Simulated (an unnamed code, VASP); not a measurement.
**Na in VASP and in the unnamed code**

```
CELL_PARAMETERS angstrom
-1.80145 1.80145 2.61209
1.80145 -1.80145 2.61209
1.80145 1.80145 -2.61209
ATOMIC_POSITIONS crystal
Na 0.00000 0.00000 0.00000
```

Alike in both runs: task single point; functional PBEsol; k mesh 16 × 16 × 16; occupations gaussian, width 0.15 eV; no spin polarisation.

|  | VASP | unnamed code |
| --- | --- | --- |
| version | VASP 6.6.1 | unnamed code |
| potentials or method | VASP PAW PBE potentials, release 64 (Na_pv) | scalar-relativistic, plane waves, PAW |
| plane-wave cutoff (eV) | 520 | 520 |
| valence electrons in the cell | 7 | 9 |

```tsv
	VASP	unnamed code	unnamed code less VASP
gap on the k mesh at the Fermi level (eV)	none	none	-
pressure (GPa)	0.6	0.6	+0.03
traceless stress, the component that is largest in VASP (GPa)	-0.07	-0.06	+0.001
```

VASP's potentials were made for PBE, not for PBEsol. A gap of «none» marks a metal or a gap that the smearing closes. With one functional, cell and mesh, what is left measures potentials, basis and numerics. VASP's potentials hold 7 valence electrons a cell and the unnamed code's 9, so a difference there can come from the potentials and not from the codes.

Time and hardware:

- unnamed code: 7.2 s of wall time on 1 thread of an Arm Neoverse V1, started by `dft run input.yaml --threads 1 --pin off --max-ram 2048MiB --backend cpu --events-out ev --progress --plain --runs-dir out`.

Each run was timed once on a host shared with other jobs, which can slow it. A run may also have computed things that aren't shown. The unnamed code was a development build.
